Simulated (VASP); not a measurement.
# CdS (P6_3mc) in VASP: notebook

The runs below take CdS through single point, with PBE.

All numbers are computed with VASP 6.6.1; they aren't measurements. Logs are shortened: lines on timing, memory, paths and dates and some standing lists are left out, and cuts for length are marked.

### 1 The cell of the first run

The structure is hexagonal, space group P6_3mc (No. 186). Conventional cell: a = 4.124 Å, b = 4.124 Å, c = 6.709 Å, α = 90.00°, β = 90.00°, γ = 120.00°. Cd (site symmetry 3m) has 4 S at 2.52 to 2.53 Å within 3.3 Å. Within 3.3 Å of S (site symmetry 3m) lie 4 Cd at 2.52 to 2.53 Å.

### 2 Single point, PBE

Contents of INCAR:

```
SYSTEM = CdS
PREC     = Accurate       ! precision mode
ENCUT    = 500            ! plane-wave cutoff, eV
EDIFF    = 1E-6           ! SCF threshold, eV
ISMEAR   = 0              ! smearing method
SIGMA    = 0.01           ! smearing width, eV
LREAL    = .FALSE.        ! projectors in reciprocal space
LASPH    = .TRUE.         ! aspherical terms in the spheres
NELM     = 120            ! most SCF steps
ALGO     = Normal         ! electronic algorithm
ISIF     = 2              ! what is computed and relaxed
LWAVE    = .FALSE.        ! write WAVECAR
LCHARG   = .TRUE.         ! write CHGCAR
GGA      = PE             ! functional
LELF     = .TRUE.         ! ELF
LVHAR    = .TRUE.       
NBANDS   = 26             ! bands
GGA_COMPAT= .FALSE.
```

Contents of KPOINTS:

```
regular mesh
0
G
  6 6 2
  0 0 0
```

Contents of POSCAR:

```
CdS
1.0
    4.1239035072      0.0000000000      0.0000000000
   -2.0619517536      3.5714052000      0.0000000000
    0.0000000000      0.0000000000      6.7094544582
Cd S
2 2
Direct
    0.3333333333      0.6666666667     -0.0007826694
    0.6666666667      0.3333333333      0.4992173306
    0.3333333333      0.6666666667      0.3757826694
    0.6666666667      0.3333333333      0.8757826694
```

Potentials or basis: VASP PAW PBE potentials, release 64 (Cd, S).

Command:

```bash
> cat potpaw_PBE.64/Cd/POTCAR potpaw_PBE.64/S/POTCAR > POTCAR
> mpirun -np 1 vasp_std > vasp.out
```

OUTCAR:

```text
SYSTEM = CdS
   PREC = Accurate
   ENCUT = 500
   EDIFF = 1E-6
   ISMEAR = 0
   LREAL = .FALSE.
   LASPH = .TRUE.
   NELM = 120
   ISIF = 2
   GGA = PE

 ion  position               nearest neighbor table
   1  0.333  0.667  0.999-   4 2.52   4 2.52   4 2.52   3 2.53
   2  0.667  0.333  0.499-   3 2.52   3 2.52   3 2.52   4 2.53
   3  0.333  0.667  0.376-   2 2.52   2 2.52   2 2.52   1 2.53
   4  0.667  0.333  0.876-   1 2.52   1 2.52   1 2.52   2 2.53

  LATTYP: Found a hexagonal cell.
 ALAT       =     4.1239035072
 C/A-ratio  =     1.6269668886

  Lattice vectors:

 A1 = (   4.1239035072,   0.0000000000,   0.0000000000)
 A2 = (  -2.0619517536,   3.5714052000,   0.0000000000)
 A3 = (   0.0000000000,   0.0000000000,   6.7094544582)

Analysis of symmetry for initial positions (statically):
=====================================================================
 Subroutine PRICEL returns:
 Original cell was already a primitive cell.

 Routine SETGRP: Setting up the symmetry group for a
 hexagonal supercell.

 Subroutine GETGRP returns: Found 12 space group operations
 (whereof  6 operations were pure point group operations)
 out of a pool of 24 trial point group operations.

The static configuration has the point symmetry C_3v.
 The point group associated with its full space group is C_6v.

Analysis of symmetry for dynamics (positions and initial velocities):
=====================================================================
 Subroutine PRICEL returns:
 Original cell was already a primitive cell.

 Routine SETGRP: Setting up the symmetry group for a
 hexagonal supercell.

 Subroutine GETGRP returns: Found 12 space group operations
 (whereof  6 operations were pure point group operations)
 out of a pool of 24 trial point group operations.

The dynamic configuration has the point symmetry C_3v.
 The point group associated with its full space group is C_6v.

 Subroutine INISYM returns: Found 12 space group operations
 (whereof  6 operations are pure point group operations),
 and found     1 'primitive' translations

----------------------------------------------------------------------------------------

                                     Primitive cell

  volume of cell :      98.8177

  direct lattice vectors                    reciprocal lattice vectors
     4.123903507  0.000000000  0.000000000     0.242488700  0.140000916  0.000000000
    -2.061951754  3.571405200  0.000000000     0.000000000  0.280001832  0.000000000
     0.000000000  0.000000000  6.709454458     0.000000000  0.000000000  0.149043414

  length of vectors
     4.123903507  4.123903507  6.709454458     0.280001832  0.280001832  0.149043414

  position of ions in fractional coordinates (direct lattice)
     0.333333333  0.666666667  0.999217331
     0.666666667  0.333333333  0.499217331
     0.333333333  0.666666667  0.375782669
     0.666666667  0.333333333  0.875782669

  ion indices of the primitive-cell ions
   primitive index   ion index
                 1           1
                 2           2
                 3           3
                 4           4

----------------------------------------------------------------------------------------

 KPOINTS: regular mesh

Automatic generation of k-mesh.
 Grid dimensions read from file:
 generate k-points for:    6    6    2

 Generating k-lattice:

  Cartesian coordinates                     Fractional coordinates (reciprocal lattice)
     0.040414783  0.023333486  0.000000000     0.166666667 -0.000000000  0.000000000
     0.000000000  0.046666972  0.000000000     0.000000000  0.166666667  0.000000000
     0.000000000  0.000000000  0.074521707     0.000000000  0.000000000  0.500000000

  Length of vectors
     0.046666972  0.046666972  0.074521707

  Shift w.r.t. Gamma in fractional coordinates (k-lattice)
     0.000000000  0.000000000  0.000000000

 Subroutine IBZKPT returns following result:
 ===========================================

 Found     14 irreducible k-points:

 Following reciprocal coordinates:
            Coordinates               Weight
  0.000000  0.000000  0.000000      1.000000
  0.166667  0.000000  0.000000      6.000000
  0.333333  0.000000  0.000000      6.000000
  0.500000  0.000000  0.000000      3.000000
  0.166667  0.166667  0.000000      6.000000
  0.333333  0.166667  0.000000     12.000000
  0.333333  0.333333  0.000000      2.000000
  0.000000  0.000000  0.500000      1.000000
  0.166667  0.000000  0.500000      6.000000
  0.333333  0.000000  0.500000      6.000000
  0.500000  0.000000  0.500000      3.000000
  0.166667  0.166667  0.500000      6.000000
  0.333333  0.166667  0.500000     12.000000
  0.333333  0.333333  0.500000      2.000000
   k-points           NKPTS =     14   k-points in BZ     NKDIM =     14   number of bands    NBANDS=     26
   number of dos      NEDOS =    301   number of ions     NIONS =      4
   total plane-waves  NPLWV =  45000
   dimension x,y,z NGX =    30 NGY =   30 NGZ =   50
   dimension x,y,z NGXF=    60 NGYF=   60 NGZF=  100
   ions per type =               2   2
   NGX,Y,Z   is equivalent  to a cutoff of  12.09, 12.09, 12.39 a.u.
   NGXF,Y,Z  is equivalent  to a cutoff of  24.19, 24.19, 24.78 a.u.
 SYSTEM =  CdS
   PREC   = accura    normal or accurate (medium, high low for compatibility)
   ISTART =      0    job   : 0-new  1-cont  2-samecut
   ICHARG =      2    charge: 1-file 2-atom 10-const
   ISPIN  =      1    spin polarized calculation?
   LNONCOLLINEAR =      F non collinear calculations
   LSORBIT =      F    spin-orbit coupling
   LASPH  =      T    aspherical Exc in radial PAW
   ENCUT  =  500.0 eV  36.75 Ry    6.06 a.u.   7.52  7.52 12.23*2*pi/ulx,y,z
   NELM   =    120;   NELMIN=  2; NELMDL= -5     # of ELM steps
   EDIFF  = 0.1E-05   stopping-criterion for ELM
   LREAL  =      F    real-space projection
   EDIFFG = 0.1E-04   stopping-criterion for IOM
   NSW    =      0    number of steps for IOM
   IBRION =     -1    ionic relax: 0-MD 1-quasi-New 2-CG
   NFREE  =      0    steps in history (QN), initial steepest desc. (CG)
   ISIF   =      2    stress and relaxation
   ISYM   =      2    0-nonsym 1-usesym 2-fastsym
   POTIM  = 0.5000    time-step for ionic-motion
   TEBEG  =    0.0;   TEEND  =   0.0 temperature during run
   PSTRESS=    0.0 pullay stress
   NELECT =      36.0000    total number of electrons
   NUPDOWN=      -1.0000    fix difference up-down
   EMIN   =  10.00;   EMAX   =-10.00  energy-range for DOS
   EFERMI =   0.00;   METHOD = LEGACY
   ISMEAR =     0;   SIGMA  =   0.01  broadening in eV -4-tet -1-fermi 0-gaus
   EFERMI_NEDOS =   21; number of points for ismear=-14 and -15
   IALGO  =     38    algorithm
   IMIX   =      4    mixing-type and parameters
     AMIX     =   0.40;   BMIX     =  1.00
     AMIX_MAG =   1.60;   BMIX_MAG =  1.00
  volume/ion in A,a.u.               =      24.70       166.71
  Fermi-wavevector in a.u.,A,eV,Ry     =   1.169223  2.209511 18.600289  1.367083
  Thomas-Fermi vector in A             =   2.305699
   LORBIT       =      0    0 simple, 1 ext, 2 COOP (PROOUT), +10 PAW based schemes
   GGA     = PE    functional components
   LHFCALC =     F    Hartree Fock is set to
   AEXX    =    0.0000 exact exchange contribution
   IVDW    =     0    specifies the selected vdW correction
   LEPSILON=     F    determine dielectric tensor
   LRPA    =     F    only Hartree local field effects (RPA)
 non-spin polarized calculation
 Gauss-broadening in eV      SIGMA  =   0.01
  energy-cutoff  :      500.00
  volume of cell :       98.82
 maximum number of plane-waves:      2539
   NGX = 15   NGY = 15   NGZ = 25

 number of electron      35.9999992 magnetization

 Free energy of the ion-electron system (eV)
  ---------------------------------------------------
  ext. energy  EPLUGINS =         0.00000000
  ---------------------------------------------------
  free energy    TOTEN  =       -12.23482633 eV

  energy without entropy =      -12.23482633  energy(sigma->0) =      -12.23482633

 E-fermi :   1.4382     XC(G=0):  -9.1631

 val. band max:        1.3484614787   @ k =   0.0000   0.0000   0.0000
 cond. band min:       2.5871544268   @ k =   0.0000   0.0000   0.0000
 fundamental gap:      1.2386929481
 Fermi energy:         1.4382028048

 k-point     1 :       0.0000    0.0000    0.0000
  band No.  band energies     occupation
      1     -11.0502      2.00000
      2     -10.6139      2.00000
      3      -6.3741      2.00000
      4      -6.3680      2.00000
      5      -6.3680      2.00000
      6      -6.2824      2.00000
[... 18 lines left out ...]
     25       8.9424      0.00000
     26       9.0924      0.00000

 k-point     2 :       0.1667    0.0000    0.0000
  band No.  band energies     occupation
      1     -10.9541      2.00000
      2     -10.5726      2.00000
      3      -6.3426      2.00000
      4      -6.3296      2.00000
      5      -6.2951      2.00000
      6      -6.2335      2.00000
[... 18 lines left out ...]
     25       8.9130      0.00000
     26       9.5267      0.00000

 k-point     3 :       0.3333    0.0000    0.0000
  band No.  band energies     occupation
      1     -10.7466      2.00000
      2     -10.5037      2.00000
      3      -6.2880      2.00000
      4      -6.2709      2.00000
      5      -6.1460      2.00000
      6      -6.1157      2.00000
[... 18 lines left out ...]
     25       9.6902      0.00000
     26      10.2264      0.00000

 k-point     4 :       0.5000    0.0000    0.0000
  band No.  band energies     occupation
      1     -10.6241      2.00000
      2     -10.4876      2.00000
      3      -6.2727      2.00000
      4      -6.2530      2.00000
      5      -6.0630      2.00000
      6      -6.0628      2.00000
[... 18 lines left out ...]
     25       9.7396      0.00000
     26      11.5634      0.00000

 k-point     5 :       0.1667    0.1667    0.0000
  band No.  band energies     occupation
      1     -10.8015      2.00000
      2     -10.5185      2.00000
      3      -6.2952      2.00000
      4      -6.2832      2.00000
      5      -6.1701      2.00000
      6      -6.1699      2.00000
[... 18 lines left out ...]
     25       9.5085      0.00000
     26       9.9937      0.00000

 k-point     6 :       0.3333    0.1667    0.0000
  band No.  band energies     occupation
      1     -10.6256      2.00000
      2     -10.4883      2.00000
      3      -6.2859      2.00000
      4      -6.2234      2.00000
      5      -6.0868      2.00000
      6      -6.0732      2.00000
[... 137 lines left out ...]
 k-point    11 :       0.5000    0.0000    0.5000
  band No.  band energies     occupation
      1     -10.5451      2.00000
      2     -10.5451      2.00000
      3      -6.2403      2.00000
      4      -6.2403      2.00000
      5      -6.1537      2.00000
      6      -6.1537      2.00000
[... 18 lines left out ...]
     25       9.7886      0.00000
     26       9.7886      0.00000

 k-point    12 :       0.1667    0.1667    0.5000
  band No.  band energies     occupation
      1     -10.6512      2.00000
      2     -10.6512      2.00000
      3      -6.2411      2.00000
      4      -6.2411      2.00000
      5      -6.2138      2.00000
      6      -6.2138      2.00000
[... 18 lines left out ...]
     25       9.3676      0.00000
     26       9.3676      0.00000

 k-point    13 :       0.3333    0.1667    0.5000
  band No.  band energies     occupation
      1     -10.5461      2.00000
      2     -10.5461      2.00000
      3      -6.2134      2.00000
      4      -6.2134      2.00000
      5      -6.1633      2.00000
      6      -6.1633      2.00000
[... 18 lines left out ...]
     25       9.8462      0.00000
     26       9.8462      0.00000

 k-point    14 :       0.3333    0.3333    0.5000
  band No.  band energies     occupation
      1     -10.5124      2.00000
      2     -10.5124      2.00000
      3      -6.1805      2.00000
      4      -6.1805      2.00000
      5      -6.1638      2.00000
      6      -6.1638      2.00000
[... 18 lines left out ...]
     25      10.6956      0.00000
     26      10.6956      0.00000

------------------------ aborting loop because EDIFF is reached ----------------------------------------

  FORCE on cell =-STRESS in cart. coord.  units (eV):
  Direction    XX          YY          ZZ          XY          YZ          ZX
  --------------------------------------------------------------------------------------
  -------------------------------------------------------------------------------------
  Total        2.1530846      2.1530846      2.1393460      0.0000000      0.0000000      0.0000000
  in kB       34.9089547     34.9089547     34.6862047      0.0000000      0.0000000      0.0000000
  external PRESSURE =      34.8347047 kB  Pullay stress =       0.0000000 kB

 VOLUME and BASIS-vectors are now :
 -----------------------------------------------------------------------------
  energy-cutoff  :      500.00
  volume of cell :       98.82
      direct lattice vectors                 reciprocal lattice vectors
     4.123903507  0.000000000  0.000000000     0.242488700  0.140000916  0.000000000
    -2.061951754  3.571405200  0.000000000     0.000000000  0.280001832  0.000000000
     0.000000000  0.000000000  6.709454458     0.000000000  0.000000000  0.149043414

 POSITION                                       TOTAL-FORCE (eV/Angst)
 -----------------------------------------------------------------------------------
     -0.00000      2.38094      6.70420        -0.000000     -0.000000      0.004546
      2.06195      1.19047      3.34948         0.000000      0.000000      0.004546
     -0.00000      2.38094      2.52130        -0.000000      0.000000     -0.004546
      2.06195      1.19047      5.87602         0.000000     -0.000000     -0.004546
 -----------------------------------------------------------------------------------
    total drift:                               -0.000000      0.000000      0.000048

  FREE ENERGIE OF THE ION-ELECTRON SYSTEM (eV)
  ---------------------------------------------------
  free  energy   TOTEN  =       -12.2348263325 eV

  energy  without entropy=      -12.2348263325  energy(sigma->0) =      -12.23482633
```

Run time: 39 s. Hardware: 1 thread of Intel Xeon 8481C, shared host; peak memory 0.2 GiB.

Results:

- Free energy: -12.2348 eV
- Pressure: 3.5 GPa
- Largest force: 0.005 eV/Å
- Band gap on the k mesh: 1.24 eV

Forces in eV/Å, atoms in the order of the input:
```
Cd   0.000  0.000  0.005
Cd   0.000  0.000  0.005
S    0.000  0.000 -0.005
S    0.000  0.000 -0.005
```

Caveat: the k points lie up to 0.47 Å⁻¹ apart. A hybrid or GW would open this gap; PBE tends to underestimate it.

(Continued in part 2 of 2.)
